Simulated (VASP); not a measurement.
Write the native input for VASP 6.6.1 that does the following.

```yaml
Task: single point
Functional: PBEsol
Potentials_or_basis: VASP PAW PBE potentials, release 64 (Si, N)
Cutoff: 600 eV
k_mesh: 3 × 3 × 4
Occupations: gaussian, width 0.1 eV
Spin: no spin polarisation
Dipole_correction: no
Further_INCAR_settings: ALGO = Normal; EDIFF = 1e-06; NBANDS = 84
```

The structure of Si3N4 lies in POSCAR:

```
Si3N4
1.0
    7.7690183088      0.0000000000      0.0000000000
   -3.8845091544      6.7281672179      0.0000000000
    0.0000000000      0.0000000000      5.6347461167
Si N
12 16
Direct
    0.5116339500      0.0825017778      0.1928179245
    0.9174982222      0.4291321723      0.1928179245
    0.5708678277      0.4883660500      0.1928179245
    0.0825017778      0.5116339500      0.6928179245
    0.4291321723      0.9174982222      0.6928179245
    0.4883660500      0.5708678277      0.6928179245
    0.1676292503      0.2534901299      0.9855077025
    0.7465098701      0.9141391205      0.9855077025
    0.0858608795      0.8323707497      0.9855077025
    0.2534901299      0.1676292503      0.4855077025
    0.9141391205      0.7465098701      0.4855077025
    0.8323707497      0.0858608795      0.4855077025
    0.0000000000      0.0000000000      0.9863667637
    0.0000000000      0.0000000000      0.4863667637
    0.3333333333      0.6666666667      0.6363049810
    0.6666666667      0.3333333333      0.1363049810
    0.3442121096      0.9546803438      0.9655900181
    0.0453196562      0.3895317658      0.9655900181
    0.6104682342      0.6557878904      0.9655900181
    0.9546803438      0.3442121096      0.4655900181
    0.3895317658      0.0453196562      0.4655900181
    0.6557878904      0.6104682342      0.4655900181
    0.3191020440      0.3151527653      0.2317937733
    0.6848472347      1.0039492787      0.2317937733
   -0.0039492787      0.6808979560      0.2317937733
    0.3151527653      0.3191020440      0.7317937733
    1.0039492787      0.6848472347      0.7317937733
    0.6808979560     -0.0039492787      0.7317937733
```

These files were run (other wordings do the same):

INCAR

```
PREC = Accurate
ENCUT = 600
EDIFF = 1E-6
ISMEAR = 0
SIGMA = 0.1
LREAL = False
LASPH = True
NELM = 120
ALGO = Normal
ISIF = 2
LWAVE = False
LCHARG = False
GGA = PS
NBANDS = 84
GGA_COMPAT = False
```

KPOINTS

```
regular mesh
0
Gamma
  3 3 4
```

Potentials or basis: VASP PAW PBE potentials, release 64 (Si, N).

The run is started by

```console
$ cat potpaw_PBE.64/Si/POTCAR potpaw_PBE.64/N/POTCAR > POTCAR
$ mpirun -np 1 vasp_std > vasp.out
```

Results of the run:

| Property | Result |
| --- | --- |
| Pressure | 0.2 GPa |
| Largest force | 0.015 eV/Å |
| Band gap on the k mesh | 4.55 eV (least direct gap 4.61 eV) |

Caveat: the PAW data sets were made with another functional, which shifts forces and pressure a little; an odd mesh through Γ misses points on the zone boundary, where band edges can lie.

It took 9.9 min on 1 thread of Intel(R) Xeon(R) Platinum 8259CL CPU @ 2.50GHz (Skylake/Cascade Lake) (shared host), peak memory 0.56 GiB.
